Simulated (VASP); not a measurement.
# Sb (R-3m) in VASP: a series of runs, part 2 of 2

VASP 6.6.1. Earlier steps stand in the parts before.

## Step 3: Relaxation of cell and atoms, PBEsol

This run uses another cell than the first one, of 30.21 Å³/atom.

The input, INCAR:

```
PREC = Accurate
ENCUT = 500
EDIFF = 1E-7
ISMEAR = 1
SIGMA = 0.05
LREAL = False
LASPH = True
NELM = 120
ALGO = Normal
ISIF = 3
LWAVE = False
LCHARG = False
GGA = PS
IBRION = 2
NSW = 100
EDIFFG = -0.01
GGA_COMPAT = False
NELMIN = 4
```

The input, KPOINTS:

```
regular mesh
0
Gamma
  9 9 9
```

The input, POSCAR:

```
Sb
1.0
    2.1542000000      1.2437279500      3.7580000000
   -2.1542000000      1.2437279500      3.7580000000
    0.0000000000     -2.4874559000      3.7580000000
Sb
2
Direct
    0.2334900000      0.2334900000      0.2334900000
    0.7665100000      0.7665100000      0.7665100000
```

Potentials or basis: VASP PAW PBE potentials, release 64 (Sb).

The run is started by

```
$ cat potpaw_PBE.64/Sb/POTCAR > POTCAR
$ mpirun -np 1 vasp_std > vasp.out
```

OUTCAR:

```text
PREC = Accurate
   ENCUT = 500
   EDIFF = 1E-7
   ISMEAR = 1
   LREAL = False
   LASPH = True
   NELM = 120
   ISIF = 3
   GGA = PS
   IBRION = 2
   NSW = 100
   EDIFFG = -0.01
   NELMIN = 4

 ion  position               nearest neighbor table
   1  0.233  0.233  0.233-   2 2.91   2 2.91   2 2.91   2 3.35   2 3.35   2 3.35
   2  0.767  0.767  0.767-   1 2.91   1 2.91   1 2.91   1 3.35   1 3.35   1 3.35

  LATTYP: Found a trigonal (rhomboedric) cell.
 ALAT       =     4.5066618304
 COS(alpha) =     0.5430253623

  Lattice vectors:

 A1 = (   2.1542000000,   1.2437279500,   3.7580000000)
 A2 = (  -2.1542000000,   1.2437279500,   3.7580000000)
 A3 = (   0.0000000000,  -2.4874559000,   3.7580000000)

Analysis of symmetry for initial positions (statically):
=====================================================================
 Subroutine PRICEL returns:
 Original cell was already a primitive cell.

 Routine SETGRP: Setting up the symmetry group for a
 trigonal (rhombohedral) supercell.

 Subroutine GETGRP returns: Found 12 space group operations
 (whereof 12 operations were pure point group operations)
 out of a pool of 12 trial point group operations.

The static configuration has the point symmetry D_3d.

Analysis of symmetry for dynamics (positions and initial velocities):
=====================================================================
 Subroutine PRICEL returns:
 Original cell was already a primitive cell.

 Routine SETGRP: Setting up the symmetry group for a
 trigonal (rhombohedral) supercell.

 Subroutine GETGRP returns: Found 12 space group operations
 (whereof 12 operations were pure point group operations)
 out of a pool of 12 trial point group operations.

The dynamic configuration has the point symmetry D_3d.

 Subroutine INISYM returns: Found 12 space group operations
 (whereof 12 operations are pure point group operations),
 and found     1 'primitive' translations

----------------------------------------------------------------------------------------

                                     Primitive cell

  volume of cell :      60.4115

  direct lattice vectors                    reciprocal lattice vectors
     2.154200000  1.243727950  3.758000000     0.232104726  0.134005726  0.088699663
    -2.154200000  1.243727950  3.758000000    -0.232104726  0.134005726  0.088699663
     0.000000000 -2.487455900  3.758000000     0.000000000 -0.268011452  0.088699663

  length of vectors
     4.506661830  4.506661830  4.506661830     0.282307932  0.282307932  0.282307932

  position of ions in fractional coordinates (direct lattice)
     0.233490000  0.233490000  0.233490000
     0.766510000  0.766510000  0.766510000

  ion indices of the primitive-cell ions
   primitive index   ion index
                 1           1
                 2           2

----------------------------------------------------------------------------------------

 KPOINTS: regular mesh

Automatic generation of k-mesh.
 Grid dimensions read from file:
 generate k-points for:    9    9    9

 Generating k-lattice:
[... 48 lines left out ...]
   dimension x,y,z NGXF=    72 NGYF=   72 NGZF=   72
   ions per type =               2
   NGX,Y,Z   is equivalent  to a cutoff of  13.28, 13.28, 13.28 a.u.
   NGXF,Y,Z  is equivalent  to a cutoff of  26.56, 26.56, 26.56 a.u.
 SYSTEM =  unknown system
   PREC   = accura    normal or accurate (medium, high low for compatibility)
   ISTART =      0    job   : 0-new  1-cont  2-samecut
   ICHARG =      2    charge: 1-file 2-atom 10-const
   ISPIN  =      1    spin polarized calculation?
   LNONCOLLINEAR =      F non collinear calculations
   LSORBIT =      F    spin-orbit coupling
   LASPH  =      T    aspherical Exc in radial PAW
   ENCUT  =  500.0 eV  36.75 Ry    6.06 a.u.   8.22  8.22  8.22*2*pi/ulx,y,z
   NELM   =    120;   NELMIN=  4; NELMDL= -5     # of ELM steps
   EDIFF  = 0.1E-06   stopping-criterion for ELM
   LREAL  =      F    real-space projection
   EDIFFG = -.1E-01   stopping-criterion for IOM
   NSW    =    100    number of steps for IOM
   IBRION =      2    ionic relax: 0-MD 1-quasi-New 2-CG
   NFREE  =      1    steps in history (QN), initial steepest desc. (CG)
   ISIF   =      3    stress and relaxation
   ISYM   =      2    0-nonsym 1-usesym 2-fastsym
   POTIM  = 0.5000    time-step for ionic-motion
   TEBEG  =    0.0;   TEEND  =   0.0 temperature during run
   PSTRESS=    0.0 pullay stress
   NELECT =      10.0000    total number of electrons
   NUPDOWN=      -1.0000    fix difference up-down
   EMIN   =  10.00;   EMAX   =-10.00  energy-range for DOS
   EFERMI =   0.00;   METHOD = LEGACY
   ISMEAR =     1;   SIGMA  =   0.05  broadening in eV -4-tet -1-fermi 0-gaus
   EFERMI_NEDOS =   21; number of points for ismear=-14 and -15
   IALGO  =     38    algorithm
   IMIX   =      4    mixing-type and parameters
     AMIX     =   0.40;   BMIX     =  1.00
     AMIX_MAG =   1.60;   BMIX_MAG =  1.00
  volume/ion in A,a.u.               =      30.21       203.84
  Fermi-wavevector in a.u.,A,eV,Ry     =   0.898880  1.698637 10.993305  0.807985
  Thomas-Fermi vector in A             =   2.021644
   LORBIT       =      0    0 simple, 1 ext, 2 COOP (PROOUT), +10 PAW based schemes
   GGA     = PS    functional components
   LHFCALC =     F    Hartree Fock is set to
   AEXX    =    0.0000 exact exchange contribution
   IVDW    =     0    specifies the selected vdW correction
   LEPSILON=     F    determine dielectric tensor
   LRPA    =     F    only Hartree local field effects (RPA)
 conjugate gradient relaxation of ions
 non-spin polarized calculation
 Methfessel and Paxton  Order N= 1 SIGMA  =   0.05
  energy-cutoff  :      500.00
  volume of cell :       60.41
 maximum number of plane-waves:      1554
 NGX is ok and might be reduce to    36

--------------------------------------- Ionic step        1  -------------------------------------------

 number of electron      10.0000000 magnetization

 Free energy of the ion-electron system (eV)
  ---------------------------------------------------
  ext. energy  EPLUGINS =         0.00000000
  ---------------------------------------------------
  free energy    TOTEN  =        -9.11626183 eV

  energy without entropy =       -9.11633547  energy(sigma->0) =       -9.11628638

------------------------ aborting loop because EDIFF is reached ----------------------------------------

  FORCE on cell =-STRESS in cart. coord.  units (eV):
  Direction    XX          YY          ZZ          XY          YZ          ZX
  --------------------------------------------------------------------------------------
  -------------------------------------------------------------------------------------
  Total        0.1830573      0.1830573     -0.0424473      0.0000000      0.0000000      0.0000000
  in kB        4.8548761      4.8548761     -1.1257470      0.0000000      0.0000000      0.0000000
  external PRESSURE =       2.8613350 kB  Pullay stress =       0.0000000 kB
[... 203 lines left out ...]
--------------------------------------- Ionic step        7  -------------------------------------------

 number of electron      10.0000000 magnetization

 Free energy of the ion-electron system (eV)
  ---------------------------------------------------
  ext. energy  EPLUGINS =         0.00000000
  ---------------------------------------------------
  free energy    TOTEN  =        -9.12156424 eV

  energy without entropy =       -9.12153415  energy(sigma->0) =       -9.12155421

 E-fermi :   7.1644     XC(G=0):  -9.7082

 val. band max:        7.1336475292   @ k =   0.3333   0.1111   0.1111
 cond. band min:       7.1924712441   @ k =   0.4444   0.0000   0.0000
 fundamental gap:      0.0588237149
 Fermi energy:         7.1643806439

 k-point     1 :       0.0000    0.0000    0.0000
  band No.  band energies     occupation
      1      -5.5209      2.00000
      2       2.4608      2.00000
      3       5.2387      2.00000
      4       5.3956      2.00000
      5       5.3956      2.00000
      6       9.4970      0.00000
      7       9.9997      0.00000
      8       9.9997      0.00000
      9      12.1457      0.00000
[... 265 lines left out ...]
 k-point    24 :       0.4444    0.4444    0.0000
  band No.  band energies     occupation
      1      -3.2693      2.00000
      2      -0.6074      2.00000
      3       1.8384      2.00000
      4       3.5017      2.00000
      5       3.5368      2.00000
      6       8.7999      0.00000
      7      12.1396      0.00000
      8      12.5563      0.00000
      9      13.7991      0.00000

 [... further k-points ...]

------------------------ aborting loop because EDIFF is reached ----------------------------------------

  FORCE on cell =-STRESS in cart. coord.  units (eV):
  Direction    XX          YY          ZZ          XY          YZ          ZX
  --------------------------------------------------------------------------------------
  -------------------------------------------------------------------------------------
  Total       -0.0071152     -0.0071152     -0.0142573      0.0000000      0.0000000      0.0000000
  in kB       -0.1902733     -0.1902733     -0.3812666      0.0000000      0.0000000      0.0000000
  external PRESSURE =      -0.2539377 kB  Pullay stress =       0.0000000 kB
[... 17 lines left out ...]
  FREE ENERGIE OF THE ION-ELECTRON SYSTEM (eV)
  ---------------------------------------------------
  free  energy   TOTEN  =        -9.1215642351 eV

  energy  without entropy=       -9.1215341456  energy(sigma->0) =       -9.12155421

 reached required accuracy - stopping structural energy minimisation
```

OSZICAR:

```text
N       E                     dE             d eps       ncg     rms          rms(c)
DAV:   1     0.357414300890E+02    0.35741E+02   -0.36346E+03  1530   0.850E+02
DAV:   2    -0.745448382825E+01   -0.43196E+02   -0.42334E+02  2088   0.122E+02
[... 47 lines left out ...]
   6 F= -.91215502E+01 E0= -.91215329E+01  d E =-.300069E-02
       N       E                     dE             d eps       ncg     rms          rms(c)
DAV:   1    -0.912157219537E+01   -0.22004E-04   -0.15215E-03  1680   0.230E-01    0.178E-02
DAV:   2    -0.912156902481E+01    0.31706E-05   -0.42636E-05  1574   0.502E-02    0.111E-02
DAV:   3    -0.912156421205E+01    0.48128E-05   -0.10436E-05  1667   0.184E-02    0.239E-03
DAV:   4    -0.912156423506E+01   -0.23015E-07   -0.32069E-07  1600   0.456E-03
   7 F= -.91215642E+01 E0= -.91215542E+01  d E =-.140372E-04
```

Run time: 2.5 min. Hardware: 1 thread of Intel Xeon 8481C, shared host; peak memory 0.23 GiB.

What came out:

```
Free energy                           : -9.1216 eV
Relaxed volume                        : 29.96 Å³/atom
Relaxed cell                          : a = 4.460 Å, b = 4.460 Å, c = 4.460 Å, α = 58.05°, β = 58.05°, γ = 58.05°
Space group after relaxing (to 0.1 Å) : R-3m (No. 166)
Energy gained by relaxing             : 2.7 meV/atom
Ionic steps                           : 7
Pressure after relaxing               : 0.0 GPa
Largest force after relaxing          : 0.008 eV/Å
```

Forces on the atoms (eV/Å):
```
Sb   0.000  0.000 -0.008
Sb   0.000  0.000  0.008
```

The path:
| step | energy change (eV) | largest force (eV/Å) | pressure (GPa) | volume (Å³) |
| --- | --- | --- | --- | --- |
| 1 | 0.0000 | 0.1720 | 0.29 | 60.41 |
| 2 | -0.0023 | 0.0544 | -0.43 | 60.88 |
| 3 | -0.0023 | 0.0505 | -0.45 | 60.90 |
| 4 | -0.0044 | 0.0259 | -0.24 | 60.42 |
| 5 | -0.0053 | 0.0000 | 0.03 | 59.89 |
| 6 | -0.0053 | 0.0010 | 0.04 | 59.86 |
| 7 | -0.0053 | 0.0075 | -0.03 | 59.91 |

Final structure:
```
CELL_PARAMETERS angstrom
2.16376 1.24925 3.69410
-2.16376 1.24925 3.69410
0.00000 -2.49850 3.69410
ATOMIC_POSITIONS crystal
Sb 0.23574 0.23574 0.23574
Sb 0.76426 0.76426 0.76426
```

Levels at points of the mesh, in eV from the Fermi level:
| k point | band 2 | band 3 | band 4 | band 5 | band 6 | band 7 | band 8 | band 9 |
| --- | --- | --- | --- | --- | --- | --- | --- | --- |
| (0.00, 0.00, 0.00) | -4.70 | -1.93 | -1.77 | -1.77 | 2.33 | 2.84 | 2.84 | 4.98 |

Caveat: the PAW data sets were made with another functional, which shifts forces and pressure a little; spin-orbit coupling is left out, which moves the levels of the heavy elements.
